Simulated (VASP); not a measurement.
Zr: single point with PBEsol+D4

System: Zr, a slab with vacuum.

```xyz
3
Lattice="3.2499 0.0000 0.0000 -1.6250 2.8145 0.0000 0.0000 0.0000 33.3513" Properties=species:S:1:pos:R:3 pbc="T T T"
Zr    0.0000    1.8763   11.0000
Zr    1.6250    0.9382   13.3553
Zr    0.0000    1.8763   15.8714
```

```json
{
  "Program": "VASP 6.6.1",
  "Task": "single point",
  "Functional": "PBEsol",
  "Dispersion": "D4",
  "Potentials or basis": "VASP PAW PBE potentials, release 64 (Zr_sv)",
  "Cutoff": "400 eV",
  "k mesh": "12 × 12 × 1",
  "Occupations": "methfessel-paxton, width 0.1 eV",
  "Spin": "no spin polarisation"
}
```

```json
{
  "Largest force": "0.517 eV/Å",
  "Band gap on the k mesh": "zero (bands 18 and 19 overlap by 1.09 eV)",
  "Dispersion energy per atom": "-0.076 eV",
  "Work function of the upper face": "4.20 eV",
  "Work function of the lower face": "4.31 eV"
}
```

Forces on the atoms (eV/Å):
```
Zr   0.000  0.000 -0.222
Zr   0.000  0.000  0.517
Zr   0.000  0.000 -0.295
```

Levels at points of the mesh, in eV from the Fermi level:
```
           k point  band 15  band 16  band 17  band 18  band 19  band 20  band 21  band 22
(0.00, 0.00, 0.00)    -3.02    -0.04     0.05     0.74     0.74     0.82     0.82     1.09
(0.50, 0.00, 0.00)    -2.31    -1.32    -0.91     0.09     0.85     1.04     1.58     1.87
```

Wall time 2.6 min on 1 thread of Intel Xeon 8481C (shared host), peak memory 0.35 GiB.

Caveat: the PAW data sets were made with another functional, which shifts forces and pressure a little.
